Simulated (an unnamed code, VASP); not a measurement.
**Ge in VASP and in the unnamed code**

```
CELL_PARAMETERS angstrom
1.48805 -2.59469 0.00000
1.48805 2.59469 0.00000
0.00000 0.00000 4.72760
ATOMIC_POSITIONS crystal
Ge 0.33345 0.66655 0.25000
Ge 0.66655 0.33345 0.75000
```

Alike in both runs: functional PBE-based screened hybrid with a share of 0.25 of exact exchange and HFSCREEN = 0.3; k mesh 5 × 5 × 3; occupations fermi-dirac, width 0.05 eV; no spin polarisation.

|  | VASP | unnamed code |
| --- | --- | --- |
| version | VASP 6.6.1 | unnamed code |
| potentials or method | VASP PAW PBE potentials, release 64 (Ge_d) | unnamed-code PAW |
| plane-wave cutoff (eV) | 520 | 420 |
| valence electrons in the cell | 28 | 28 |
| task | single point | band structure |

|  | VASP | unnamed code | unnamed code less VASP |
| --- | --- | --- | --- |
| gap on the k mesh at the Fermi level (eV) | none | none | - |
| pressure (GPa) | 3.2 | 3.1 | -0.18 |
| traceless stress, the component that is largest in VASP (GPa) | 6.31 | 6.30 | -0.014 |
| rms of the force components (eV/Å) | 0.005 | 0.005 | 0.0000 |

VASP's potentials were made for PBE, not for PBE-based screened hybrid. Atom by atom the forces differ by 0.000 eV/Å (rms over components). A gap of «none» marks a metal or a gap that the smearing closes. With one functional, cell and mesh, what is left measures potentials, basis and numerics.

The k mesh is coarse, so the values compare programs but aren't converged.

How long it took:

- unnamed code: 43 s of wall time on 1 NVIDIA H100 GPU, with 2 threads of an AMD EPYC 7R13 (Zen 3).

Each time is that of a single run on a host shared with other jobs, which can slow it. A time includes anything else that the run computed. The unnamed code was a development build. These times show the scale of the cost.
